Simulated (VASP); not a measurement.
# Sn (Immm) in VASP: a series of runs

Sn is run at these levels: PBEsol; tasks: electric field gradients.

Program: VASP 6.6.1. These are calculated values, not measurements. Logs are shortened: lines on timing, memory, paths and dates and some standing lists are left out, and cuts for length are marked.

## (1) The cell of the first run

It takes space group Immm (No. 71, orthorhombic). Conventional cell: a = 3.406 Å, b = 3.503 Å, c = 4.613 Å, α = 90.00°, β = 90.00°, γ = 90.00°. Within 4.4 Å of Sn (site symmetry mmm) lie 12 Sn at 3.36 to 3.50 Å.

## (2) Electric field gradients, PBEsol (27.53 Å³/atom)

Contents of INCAR:

```
PREC = Accurate ; ENCUT = 520
EDIFF = 1E-8 ; ISMEAR = -1
SIGMA = 0.03 ; LREAL = False
LASPH = True ; NELM = 100
ALGO = Normal ; ISIF = 2
LWAVE = False ; LCHARG = False
GGA = PS ; LEFG = True
NBANDS = 13
```

Contents of KPOINTS:

```
regular mesh
0
Gamma
  16 16 16
```

Contents of POSCAR:

```
Sn
1.0
   -1.7032045314      1.7515501800      2.3067389097
    1.7032045314     -1.7515501800      2.3067389097
    1.7032045314      1.7515501800     -2.3067389097
Sn
1
Direct
    0.0000000000      0.0000000000      0.0000000000
```

Potentials or basis: VASP PAW PBE potentials, release 64 (Sn_d).

Command:

```bash
cat potpaw_PBE.64/Sn_d/POTCAR > POTCAR
mpirun -np 1 vasp_std > vasp.out
```

OUTCAR:

```text
PREC = Accurate
   ENCUT = 520
   EDIFF = 1E-8
   ISMEAR = -1
   LREAL = False
   LASPH = True
   NELM = 100
   ISIF = 2
   GGA = PS

 ion  position               nearest neighbor table
   1  0.000  0.000  0.000-

  LATTYP: Found a body centered orthorhombic cell.
 ALAT       =     3.4064090628
 B/A-ratio  =     1.0283851104
 C/A-ratio  =     1.3543522620

  Lattice vectors:

 A1 = (  -1.7032045314,   1.7515501800,   2.3067389097)
 A2 = (   1.7032045314,  -1.7515501800,   2.3067389097)
 A3 = (   1.7032045314,   1.7515501800,  -2.3067389097)

Analysis of symmetry for initial positions (statically):
=====================================================================
 Subroutine PRICEL returns:
 Original cell was already a primitive cell.

 Routine SETGRP: Setting up the symmetry group for a
 body centered orthorhombic supercell.

 Subroutine GETGRP returns: Found  8 space group operations
 (whereof  8 operations were pure point group operations)
 out of a pool of  8 trial point group operations.

The static configuration has the point symmetry D_2h.

Analysis of symmetry for dynamics (positions and initial velocities):
=====================================================================
 Subroutine PRICEL returns:
 Original cell was already a primitive cell.

 Routine SETGRP: Setting up the symmetry group for a
 body centered orthorhombic supercell.

 Subroutine GETGRP returns: Found  8 space group operations
 (whereof  8 operations were pure point group operations)
 out of a pool of  8 trial point group operations.

The dynamic configuration has the point symmetry D_2h.

 Subroutine INISYM returns: Found  8 space group operations
 (whereof  8 operations are pure point group operations),
 and found     1 'primitive' translations

----------------------------------------------------------------------------------------

                                     Primitive cell

  volume of cell :      27.5263

  direct lattice vectors                    reciprocal lattice vectors
    -1.703204531  1.751550180  2.306738910     0.000000000  0.285461419  0.216756217
     1.703204531 -1.751550180  2.306738910     0.293564273  0.000000000  0.216756217
     1.703204531  1.751550180 -2.306738910     0.293564273  0.285461419  0.000000000

  length of vectors
     3.360041385  3.360041385  3.360041385     0.358429183  0.364915388  0.409473081

  position of ions in fractional coordinates (direct lattice)
     0.000000000  0.000000000  0.000000000

  ion indices of the primitive-cell ions
   primitive index   ion index
                 1           1

----------------------------------------------------------------------------------------

 KPOINTS: regular mesh

Automatic generation of k-mesh.
 Grid dimensions read from file:
 generate k-points for:   16   16   16

 Generating k-lattice:

  Cartesian coordinates                     Fractional coordinates (reciprocal lattice)
     0.000000000  0.017841339  0.013547264     0.062500000  0.000000000  0.000000000
     0.018347767  0.000000000  0.013547264    -0.000000000  0.062500000  0.000000000
     0.018347767  0.017841339  0.000000000    -0.000000000  0.000000000  0.062500000

  Length of vectors
     0.022401824  0.022807212  0.025592068

  Shift w.r.t. Gamma in fractional coordinates (k-lattice)
     0.000000000  0.000000000  0.000000000

 Subroutine IBZKPT returns following result:
 ===========================================

 Found    621 irreducible k-points:

 Following reciprocal coordinates:
            Coordinates               Weight
  0.000000  0.000000  0.000000      1.000000
  0.062500  0.000000 -0.000000      4.000000
  0.125000  0.000000 -0.000000      4.000000
  0.187500  0.000000 -0.000000      4.000000
  0.250000  0.000000 -0.000000      4.000000
  0.312500  0.000000 -0.000000      4.000000
[... 16 lines left out ...]
 -0.187500  0.062500  0.000000      8.000000
 -0.125000  0.062500  0.000000      8.000000
 [... further k-points ...]
   k-points           NKPTS =    621   k-points in BZ     NKDIM =    621   number of bands    NBANDS=     13
   number of dos      NEDOS =    301   number of ions     NIONS =      1
   total plane-waves  NPLWV =  21952
   dimension x,y,z NGX =    28 NGY =   28 NGZ =   28
   dimension x,y,z NGXF=    56 NGYF=   56 NGZF=   56
   ions per type =               1
   NGX,Y,Z   is equivalent  to a cutoff of  13.85, 13.85, 13.85 a.u.
   NGXF,Y,Z  is equivalent  to a cutoff of  27.71, 27.71, 27.71 a.u.
 SYSTEM =  unknown system
   PREC   = accura    normal or accurate (medium, high low for compatibility)
   ISTART =      0    job   : 0-new  1-cont  2-samecut
   ICHARG =      2    charge: 1-file 2-atom 10-const
   ISPIN  =      1    spin polarized calculation?
   LNONCOLLINEAR =      F non collinear calculations
   LSORBIT =      F    spin-orbit coupling
   LASPH  =      T    aspherical Exc in radial PAW
   ENCUT  =  520.0 eV  38.22 Ry    6.18 a.u.   6.25  6.25  6.25*2*pi/ulx,y,z
   NELM   =    100;   NELMIN=  2; NELMDL= -5     # of ELM steps
   EDIFF  = 0.1E-07   stopping-criterion for ELM
   LREAL  =      F    real-space projection
   EDIFFG = 0.1E-06   stopping-criterion for IOM
   NSW    =      0    number of steps for IOM
   IBRION =     -1    ionic relax: 0-MD 1-quasi-New 2-CG
   NFREE  =      0    steps in history (QN), initial steepest desc. (CG)
   ISIF   =      2    stress and relaxation
   ISYM   =      2    0-nonsym 1-usesym 2-fastsym
   POTIM  = 0.5000    time-step for ionic-motion
   TEBEG  =    0.0;   TEEND  =   0.0 temperature during run
   PSTRESS=    0.0 pullay stress
   NELECT =      14.0000    total number of electrons
   NUPDOWN=      -1.0000    fix difference up-down
   EMIN   =  10.00;   EMAX   =-10.00  energy-range for DOS
   EFERMI =   0.00;   METHOD = LEGACY
   ISMEAR =    -1;   SIGMA  =   0.03  broadening in eV -4-tet -1-fermi 0-gaus
   EFERMI_NEDOS =   21; number of points for ismear=-14 and -15
   IALGO  =     38    algorithm
   IMIX   =      4    mixing-type and parameters
     AMIX     =   0.40;   BMIX     =  1.00
     AMIX_MAG =   1.60;   BMIX_MAG =  1.00
  volume/ion in A,a.u.               =      27.53       185.76
  Fermi-wavevector in a.u.,A,eV,Ry     =   1.306777  2.469451 23.234218  1.707667
  Thomas-Fermi vector in A             =   2.437556
   LORBIT       =      0    0 simple, 1 ext, 2 COOP (PROOUT), +10 PAW based schemes
   GGA     = PS    functional components
   LHFCALC =     F    Hartree Fock is set to
   AEXX    =    0.0000 exact exchange contribution
   IVDW    =     0    specifies the selected vdW correction
   LEPSILON=     F    determine dielectric tensor
   LRPA    =     F    only Hartree local field effects (RPA)
 non-spin polarized calculation
  energy-cutoff  :      520.00
  volume of cell :       27.53
 maximum number of plane-waves:       757
 NGX is ok and might be reduce to    28

 number of electron      14.0000001 magnetization

 Free energy of the ion-electron system (eV)
  ---------------------------------------------------
  ext. energy  EPLUGINS =         0.00000000
  ---------------------------------------------------
  free energy    TOTEN  =        -4.22804934 eV

  energy without entropy =       -4.22608255  energy(sigma->0) =       -4.22706594

 E-fermi :   7.8374     XC(G=0): -10.4424

 val. band max:        7.8314634877   @ k =  -0.3750  -0.2500   0.2500
 cond. band min:       7.8379159428   @ k =  -0.4375  -0.3125   0.1250
 fundamental gap:      0.0064524551
 Fermi energy:         7.8374271862

 k-point     1 :       0.0000    0.0000    0.0000
  band No.  band energies     occupation
      1     -13.6349      2.00000
      2     -13.6184      2.00000
      3     -13.5948      2.00000
      4     -13.5602      2.00000
      5     -13.5214      2.00000
      6      -3.2327      2.00000
      7      15.1622      0.00000
      8      15.3076      0.00000
      9      15.7443      0.00000
     10      18.5100      0.00000
     11      19.2090      0.00000
     12      19.7202      0.00000
     13      19.8959      0.00000
[... 353 lines left out ...]
 k-point    24 :      -0.1250    0.0625    0.0000
  band No.  band energies     occupation
      1     -13.6337      2.00000
      2     -13.6070      2.00000
      3     -13.5866      2.00000
      4     -13.5609      2.00000
      5     -13.5201      2.00000
      6      -2.9532      2.00000
      7      13.1941      0.00000
      8      14.4377      0.00000
      9      15.1392      0.00000
     10      17.6117      0.00000
     11      19.9383      0.00000
     12      20.5319      0.00000
     13      20.8171      0.00000

 [... further k-points ...]

------------------------ aborting loop because EDIFF is reached ----------------------------------------

  FORCE on cell =-STRESS in cart. coord.  units (eV):
  Direction    XX          YY          ZZ          XY          YZ          ZX
  --------------------------------------------------------------------------------------
  -------------------------------------------------------------------------------------
  Total       -0.2739286     -0.3871737     -0.3578236     -0.0000000      0.0000000      0.0000000
  in kB      -15.9441033    -22.5355727    -20.8272429     -0.0000000      0.0000000      0.0000000
  external PRESSURE =     -19.7689730 kB  Pullay stress =       0.0000000 kB

 VOLUME and BASIS-vectors are now :
 -----------------------------------------------------------------------------
  energy-cutoff  :      520.00
  volume of cell :       27.53
      direct lattice vectors                 reciprocal lattice vectors
    -1.703204531  1.751550180  2.306738910     0.000000000  0.285461419  0.216756217
     1.703204531 -1.751550180  2.306738910     0.293564273  0.000000000  0.216756217
     1.703204531  1.751550180 -2.306738910     0.293564273  0.285461419  0.000000000

 POSITION                                       TOTAL-FORCE (eV/Angst)
 -----------------------------------------------------------------------------------
      0.00000      0.00000      0.00000        -0.000000      0.000000      0.000000
 -----------------------------------------------------------------------------------
    total drift:                               -0.000000     -0.000000     -0.000000

  FREE ENERGIE OF THE ION-ELECTRON SYSTEM (eV)
  ---------------------------------------------------
  free  energy   TOTEN  =        -4.2280493365 eV

  energy  without entropy=       -4.2260825529  energy(sigma->0) =       -4.22706594

 Electric field gradients (V/A^2)
---------------------------------------------------------------------
 ion       V_xx      V_yy      V_zz      V_xy      V_xz      V_yz
---------------------------------------------------------------------
   1      -1.520    12.699   -11.179    -0.002    -0.001    -0.001
---------------------------------------------------------------------

 Electric field gradients after diagonalization (V/A^2)
 (convention: |V_zz| > |V_xx| > |V_yy|)
----------------------------------------------------------------------
 ion       V_xx      V_yy      V_zz     asymmetry (V_yy - V_xx)/ V_zz
----------------------------------------------------------------------
   1     -11.179    -1.520    12.699       0.761
----------------------------------------------------------------------

           NMR quadrupolar parameters

 Cq : quadrupolar parameter    Cq=e*Q*V_zz/h
 eta: asymmetry parameters     (V_yy - V_xx)/ V_zz
 Q  : nuclear electric quadrupole moment in mb (millibarn)
----------------------------------------------------------------------
 ion       Cq(MHz)       eta       Q (mb)
----------------------------------------------------------------------
   1       0.031       0.761       1.000
----------------------------------------------------------------------
```

It took 4.2 min on 1 thread of Intel Xeon Platinum 8259CL at 2.50GHz (Skylake/Cascade Lake), shared host; peak memory 0.32 GiB.

What came out:

```yaml
Free_energy: -4.2280 eV
Pressure: -2.0 GPa
Band_gap_on_the_k_mesh: zero (bands 7 and 8 overlap by 9.42 eV)
Largest_electric_field_gradient_by_atom: Sn +12.7 V/Å²
```

Levels at points of the mesh, in eV from the Fermi level:
| k point | band 5 | band 6 | band 7 | band 8 | band 9 | band 10 |
| --- | --- | --- | --- | --- | --- | --- |
| (0.00, 0.00, 0.00) | -21.36 | -11.07 | 7.32 | 7.47 | 7.91 | 10.67 |
| (0.50, 0.00, 0.00) | -21.29 | -6.92 | -4.62 | 5.45 | 6.23 | 10.00 |
| (0.00, 0.50, 0.00) | -21.30 | -6.66 | -4.55 | 5.01 | 5.91 | 9.49 |
| (0.50, 0.50, 0.00) | -21.27 | -5.20 | -3.76 | 2.11 | 2.49 | 5.64 |
| (0.50, 0.50, 0.50) | -21.28 | -4.39 | -3.23 | 1.22 | 1.88 | 4.68 |

Electric field gradients, principal values (V/Å²):
| atom | least | middle | greatest (by size) |
| --- | --- | --- | --- |
| 1 Sn | -1.520 | -11.179 | 12.699 |

Caveat: without QUAD_EFG the Cq values of the log hold for a quadrupole moment of 1 mb, not for the nuclei; the PAW data sets were made with another functional, which shifts forces and pressure a little; spin-orbit coupling is left out, which moves the levels of the heavy elements.

[end of part 1 of 2]
